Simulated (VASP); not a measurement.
# Hf4Ti (Im-3m) in VASP: further runs

The runs below take Hf4Ti through single point, relaxation of cell and atoms, with PBE.

Everything below comes from runs of VASP 6.6.1. Logs are shortened: lines on timing, memory, paths and dates and some standing lists are left out, and cuts for length are marked.

## Step 1: The cell of the first run

Symmetry: Im-3m, No. 229, cubic system. Conventional cell: a = 6.291 Å, b = 6.291 Å, c = 6.291 Å, α = 90.00°, β = 90.00°, γ = 90.00°. Hf (site symmetry -3m) has 2 Ti at 2.72 Å and 6 Hf at 3.15 Å within 3.6 Å. Within 3.6 Å of Ti (site symmetry m-3m) lie 8 Hf at 2.72 Å.

The cell was generated, and may not be a known phase.

## Step 2: Single point, PBE

INCAR reads:

```
  ALGO = Normal
  EDIFF = 1E-6
  ENCUT = 520
  GGA = PE
  ISIF = 2
  ISMEAR = 0
  LASPH = T
  LCHARG = T
  LELF = T
  LREAL = F
  LVHAR = T
  LWAVE = F
  NBANDS = 34
  NELM = 100
  PREC = Accurate
  SIGMA = 0.1
```

KPOINTS reads:

```
k-points
0
Gamma
  8 8 8
```

POSCAR reads:

```
Hf4Ti
1.0
   -3.1453998925      3.1453998925      3.1453998925
    3.1453998925     -3.1453998925      3.1453998925
    3.1453998925      3.1453998925     -3.1453998925
Hf Ti
4 1
Direct
    0.0000000000      0.0000000000      0.5000000000
    0.5000000000      0.0000000000      0.0000000000
    0.5000000000      0.5000000000      0.5000000000
    0.0000000000      0.5000000000      0.0000000000
    0.0000000000      0.0000000000      0.0000000000
```

Potentials or basis: VASP PAW PBE potentials, release 64 (Hf_pv, Ti_sv).

On the command line:

```sh
> cat potpaw_PBE.64/Hf_pv/POTCAR potpaw_PBE.64/Ti_sv/POTCAR > POTCAR
> mpirun -np 1 vasp_std > vasp.out
```

OUTCAR:

```text
EDIFF = 1E-6
   ENCUT = 520
   GGA = PE
   ISIF = 2
   ISMEAR = 0
   LASPH = T
   LREAL = F
   NELM = 100
   PREC = Accurate

 ion  position               nearest neighbor table
   1  0.000  0.000  0.500-   5 2.72   5 2.72   4 3.15   2 3.15   3 3.15   4 3.15   2 3.15   3 3.15

   2  0.500  0.000  0.000-   5 2.72   5 2.72   4 3.15   1 3.15   3 3.15   3 3.15   1 3.15   4 3.15

   3  0.500  0.500  0.500-   5 2.72   5 2.72   4 3.15   1 3.15   2 3.15   4 3.15   1 3.15   2 3.15

   4  0.000  0.500  0.000-   5 2.72   5 2.72   3 3.15   1 3.15   2 3.15   1 3.15   3 3.15   2 3.15

   5  0.000  0.000  0.000-   1 2.72   2 2.72   3 2.72   4 2.72   1 2.72   4 2.72   2 2.72   3 2.72

  LATTYP: Found a body centered cubic cell.
 ALAT       =     6.2907997850

  Lattice vectors:

 A1 = (  -3.1453998925,   3.1453998925,   3.1453998925)
 A2 = (   3.1453998925,  -3.1453998925,   3.1453998925)
 A3 = (   3.1453998925,   3.1453998925,  -3.1453998925)

Analysis of symmetry for initial positions (statically):
=====================================================================
 Subroutine PRICEL returns:
 Original cell was already a primitive cell.

 Routine SETGRP: Setting up the symmetry group for a
 body centered cubic supercell.

 Subroutine GETGRP returns: Found 48 space group operations
 (whereof 48 operations were pure point group operations)
 out of a pool of 48 trial point group operations.

The static configuration has the point symmetry O_h .

Analysis of symmetry for dynamics (positions and initial velocities):
=====================================================================
 Subroutine PRICEL returns:
 Original cell was already a primitive cell.

 Routine SETGRP: Setting up the symmetry group for a
 body centered cubic supercell.

 Subroutine GETGRP returns: Found 48 space group operations
 (whereof 48 operations were pure point group operations)
 out of a pool of 48 trial point group operations.

The dynamic configuration has the point symmetry O_h .

 Subroutine INISYM returns: Found 48 space group operations
 (whereof 48 operations are pure point group operations),
 and found     1 'primitive' translations

----------------------------------------------------------------------------------------

                                     Primitive cell

  volume of cell :     124.4766

  direct lattice vectors                    reciprocal lattice vectors
    -3.145399892  3.145399892  3.145399892     0.000000000  0.158962300  0.158962300
     3.145399892 -3.145399892  3.145399892     0.158962300  0.000000000  0.158962300
     3.145399892  3.145399892 -3.145399892     0.158962300  0.158962300  0.000000000

  length of vectors
     5.447992424  5.447992424  5.447992424     0.224806640  0.224806640  0.224806640

  position of ions in fractional coordinates (direct lattice)
     0.000000000  0.000000000  0.500000000
     0.500000000  0.000000000  0.000000000
     0.500000000  0.500000000  0.500000000
     0.000000000  0.500000000  0.000000000
     0.000000000  0.000000000  0.000000000

  ion indices of the primitive-cell ions
   primitive index   ion index
                 1           1
                 2           2
                 3           3
                 4           4
                 5           5

----------------------------------------------------------------------------------------

 KPOINTS: k-points

Automatic generation of k-mesh.
 Grid dimensions read from file:
 generate k-points for:    8    8    8

 Generating k-lattice:

  Cartesian coordinates                     Fractional coordinates (reciprocal lattice)
     0.000000000  0.019870287  0.019870287     0.125000000  0.000000000  0.000000000
     0.019870287  0.000000000  0.019870287     0.000000000  0.125000000  0.000000000
     0.019870287  0.019870287  0.000000000     0.000000000  0.000000000  0.125000000

  Length of vectors
     0.028100830  0.028100830  0.028100830

  Shift w.r.t. Gamma in fractional coordinates (k-lattice)
     0.000000000  0.000000000  0.000000000

 Subroutine IBZKPT returns following result:
 ===========================================

 Found     29 irreducible k-points:

 Following reciprocal coordinates:
            Coordinates               Weight
  0.000000  0.000000  0.000000      1.000000
  0.125000  0.000000  0.000000     12.000000
  0.250000  0.000000  0.000000     12.000000
  0.375000  0.000000  0.000000     12.000000
  0.500000  0.000000  0.000000      6.000000
  0.125000  0.125000  0.000000     24.000000
[... 16 lines left out ...]
 -0.250000  0.250000  0.250000      6.000000
 -0.375000  0.375000  0.250000     24.000000
 [... further k-points ...]
   k-points           NKPTS =     29   k-points in BZ     NKDIM =     29   number of bands    NBANDS=     34
   number of dos      NEDOS =    301   number of ions     NIONS =      5
   total plane-waves  NPLWV =  74088
   dimension x,y,z NGX =    42 NGY =   42 NGZ =   42
   dimension x,y,z NGXF=    84 NGYF=   84 NGZF=   84
   ions per type =               4   1
   NGX,Y,Z   is equivalent  to a cutoff of  12.82, 12.82, 12.82 a.u.
   NGXF,Y,Z  is equivalent  to a cutoff of  25.63, 25.63, 25.63 a.u.
 SYSTEM =  unknown system
   PREC   = accura    normal or accurate (medium, high low for compatibility)
   ISTART =      0    job   : 0-new  1-cont  2-samecut
   ICHARG =      2    charge: 1-file 2-atom 10-const
   ISPIN  =      1    spin polarized calculation?
   LNONCOLLINEAR =      F non collinear calculations
   LSORBIT =      F    spin-orbit coupling
   LASPH  =      T    aspherical Exc in radial PAW
   ENCUT  =  520.0 eV  38.22 Ry    6.18 a.u.  10.13 10.13 10.13*2*pi/ulx,y,z
   NELM   =    100;   NELMIN=  2; NELMDL= -5     # of ELM steps
   EDIFF  = 0.1E-05   stopping-criterion for ELM
   LREAL  =      F    real-space projection
   EDIFFG = 0.1E-04   stopping-criterion for IOM
   NSW    =      0    number of steps for IOM
   IBRION =     -1    ionic relax: 0-MD 1-quasi-New 2-CG
   NFREE  =      0    steps in history (QN), initial steepest desc. (CG)
   ISIF   =      2    stress and relaxation
   ISYM   =      2    0-nonsym 1-usesym 2-fastsym
   POTIM  = 0.5000    time-step for ionic-motion
   TEBEG  =    0.0;   TEEND  =   0.0 temperature during run
   PSTRESS=    0.0 pullay stress
   NELECT =      52.0000    total number of electrons
   NUPDOWN=      -1.0000    fix difference up-down
   EMIN   =  10.00;   EMAX   =-10.00  energy-range for DOS
   EFERMI =   0.00;   METHOD = LEGACY
   ISMEAR =     0;   SIGMA  =   0.10  broadening in eV -4-tet -1-fermi 0-gaus
   EFERMI_NEDOS =   21; number of points for ismear=-14 and -15
   IALGO  =     38    algorithm
   IMIX   =      4    mixing-type and parameters
     AMIX     =   0.40;   BMIX     =  1.00
     AMIX_MAG =   1.60;   BMIX_MAG =  1.00
  volume/ion in A,a.u.               =      24.90       168.00
  Fermi-wavevector in a.u.,A,eV,Ry     =   1.223808  2.312662 20.377539  1.497707
  Thomas-Fermi vector in A             =   2.358906
   LORBIT       =      0    0 simple, 1 ext, 2 COOP (PROOUT), +10 PAW based schemes
   GGA     = PE    functional components
   LHFCALC =     F    Hartree Fock is set to
   AEXX    =    0.0000 exact exchange contribution
   IVDW    =     0    specifies the selected vdW correction
   LEPSILON=     F    determine dielectric tensor
   LRPA    =     F    only Hartree local field effects (RPA)
 non-spin polarized calculation
 Gauss-broadening in eV      SIGMA  =   0.10
  energy-cutoff  :      520.00
  volume of cell :      124.48
 maximum number of plane-waves:      3388
 NGX is ok and might be reduce to    42

 number of electron      52.0000005 magnetization

 Free energy of the ion-electron system (eV)
  ---------------------------------------------------
  ext. energy  EPLUGINS =         0.00000000
  ---------------------------------------------------
  free energy    TOTEN  =       -42.73749237 eV

  energy without entropy =      -42.69580085  energy(sigma->0) =      -42.71664661

 E-fermi :   4.0585     XC(G=0): -10.4671

 val. band max:        4.0406906625   @ k =  -0.3750   0.3750   0.2500
 cond. band min:       4.0761820045   @ k =   0.5000   0.5000   0.1250
 fundamental gap:      0.0354913420
 Fermi energy:         4.0585135250

 k-point     1 :       0.0000    0.0000    0.0000
  band No.  band energies     occupation
      1     -51.9853      2.00000
      2     -28.4968      2.00000
      3     -28.4968      2.00000
      4     -28.4968      2.00000
      5     -26.7810      2.00000
      6     -26.7810      2.00000
[... 26 lines left out ...]
     33       7.1630      0.00000
     34       7.1695      0.00000

 k-point     2 :       0.1250    0.0000    0.0000
  band No.  band energies     occupation
      1     -51.9855      2.00000
      2     -28.4958      2.00000
      3     -28.4846      2.00000
      4     -28.4750      2.00000
      5     -26.7749      2.00000
      6     -26.7740      2.00000
[... 26 lines left out ...]
     33       6.7175      0.00000
     34       6.9975      0.00000

 k-point     3 :       0.2500    0.0000    0.0000
  band No.  band energies     occupation
      1     -51.9858      2.00000
      2     -28.4935      2.00000
      3     -28.4545      2.00000
      4     -28.4199      2.00000
      5     -26.7627      2.00000
      6     -26.7565      2.00000
[... 26 lines left out ...]
     33       6.1385      0.00000
     34       6.4348      0.00000
[... 704 lines left out ...]
 k-point    23 :      -0.2500    0.2500    0.2500
  band No.  band energies     occupation
      1     -51.9862      2.00000
      2     -28.4208      2.00000
      3     -28.4142      2.00000
      4     -28.4142      2.00000
      5     -26.8092      2.00000
      6     -26.7176      2.00000
[... 26 lines left out ...]
     33       6.6102      0.00000
     34       6.8486      0.00000

 k-point    24 :      -0.3750    0.3750    0.2500
  band No.  band energies     occupation
      1     -51.9865      2.00000
      2     -28.4158      2.00000
      3     -28.3843      2.00000
      4     -28.3585      2.00000
      5     -26.8113      2.00000
      6     -26.7540      2.00000
[... 26 lines left out ...]
     33       6.4932      0.00000
     34       6.7913      0.00000

 [... further k-points ...]
[... 5 lines left out ...]
  --------------------------------------------------------------------------------------
  -------------------------------------------------------------------------------------
  Total       -0.3009360     -0.3009360     -0.3009360      0.0000000     -0.0000000      0.0000000
  in kB       -3.8734433     -3.8734433     -3.8734433      0.0000000     -0.0000000      0.0000000
  external PRESSURE =      -3.8734433 kB  Pullay stress =       0.0000000 kB

 VOLUME and BASIS-vectors are now :
 -----------------------------------------------------------------------------
  energy-cutoff  :      520.00
  volume of cell :      124.48
      direct lattice vectors                 reciprocal lattice vectors
    -3.145399892  3.145399892  3.145399892     0.000000000  0.158962300  0.158962300
     3.145399892 -3.145399892  3.145399892     0.158962300  0.000000000  0.158962300
     3.145399892  3.145399892 -3.145399892     0.158962300  0.158962300  0.000000000

 POSITION                                       TOTAL-FORCE (eV/Angst)
 -----------------------------------------------------------------------------------
      1.57270      1.57270     -1.57270        -0.000000      0.000000      0.000000
     -1.57270      1.57270      1.57270         0.000000     -0.000000     -0.000000
      1.57270      1.57270      1.57270        -0.000000      0.000000      0.000000
      1.57270     -1.57270      1.57270        -0.000000     -0.000000      0.000000
      0.00000      0.00000      0.00000        -0.000000      0.000000     -0.000000
 -----------------------------------------------------------------------------------
    total drift:                               -0.000000     -0.000000      0.000000

  FREE ENERGIE OF THE ION-ELECTRON SYSTEM (eV)
  ---------------------------------------------------
  free  energy   TOTEN  =       -42.7374923678 eV

  energy  without entropy=      -42.6958008480  energy(sigma->0) =      -42.71664661
```

Run time: 3 min. Hardware: 1 thread of Intel Xeon Platinum 8488C (Sapphire Rapids), shared host; peak memory 0.3 GiB.

Results:

```yaml
Free_energy: -42.7375 eV
Pressure: -0.4 GPa
Band_gap_on_the_k_mesh: zero (bands 26 and 27 overlap by 1.44 eV)
```

Caveat: spin-orbit coupling is left out, which moves the levels of the heavy elements.

## Step 3: Relaxation of cell and atoms, PBE

This run uses another cell than the first one, of 24.78 Å³/atom.

INCAR reads:

```
PREC = Accurate
ENCUT = 600
EDIFF = 1E-7
ISMEAR = 0
SIGMA = 0.1
LREAL = False
LASPH = True
NELM = 100
ALGO = Normal
ISIF = 3
LWAVE = False
LCHARG = False
GGA = PE
IBRION = 2
NSW = 100
EDIFFG = -0.01
```

KPOINTS reads:

```
regular mesh
0
Gamma
  8 8 8
```

Edit POSCAR of step 2 so:

```diff
@@ -2,5 +2,5 @@
 1.0
-   -3.1453998925      3.1453998925      3.1453998925
-    3.1453998925     -3.1453998925      3.1453998925
-    3.1453998925      3.1453998925     -3.1453998925
+   -3.1405430372      3.1405430372      3.1405430372
+    3.1405430372     -3.1405430372      3.1405430372
+    3.1405430372      3.1405430372     -3.1405430372
 Hf Ti
```

Potentials or basis: VASP PAW PBE potentials, release 64 (Hf_pv, Ti_sv).

On the command line:

```sh
> cat potpaw_PBE.64/Hf_pv/POTCAR potpaw_PBE.64/Ti_sv/POTCAR > POTCAR
> mpirun -np 1 vasp_std > vasp.out
```

Wall time 3.2 min (1 thread of Intel Xeon Platinum 8488C (Sapphire Rapids), shared host); peak memory 0.38 GiB.

Results (log left out):

```
Free energy             : -42.7385 eV
Pressure after relaxing : -0.1 GPa
Band gap on the k mesh  : zero (bands 26 and 27 overlap by 1.45 eV)
```

Final structure:
```
Hf Ti
1.0
    -3.14054    3.14054    3.14054
     3.14054   -3.14054    3.14054
     3.14054    3.14054   -3.14054
Hf Ti
4 1
Direct
  0.00000 0.00000 0.50000
  0.50000 0.00000 0.00000
  0.50000 0.50000 0.50000
  0.00000 0.50000 0.00000
  0.00000 0.00000 0.00000
```

Levels at points of the mesh, in eV from the Fermi level:
| k point | band 22 | band 23 | band 24 | band 25 | band 26 | band 27 | band 28 | band 29 |
| --- | --- | --- | --- | --- | --- | --- | --- | --- |
| (0.00, 0.00, 0.00) | -2.25 | -2.25 | -1.37 | -1.37 | 1.01 | 1.01 | 1.01 | 2.71 |
| (0.50, 0.00, 0.00) | -1.16 | -1.03 | -0.79 | -0.45 | 0.02 | 0.20 | 0.33 | 0.46 |
| (0.50, 0.50, 0.50) | -0.93 | -0.93 | -0.93 | -0.85 | -0.44 | -0.44 | -0.44 | 1.06 |

Caveat: the relaxation stopped at its first step, so nothing moved; spin-orbit coupling is left out, which moves the levels of the heavy elements.

(Continued in part 2 of 2.)

The gap in the log of VASP goes by the Fermi energy; the results here count the filled bands.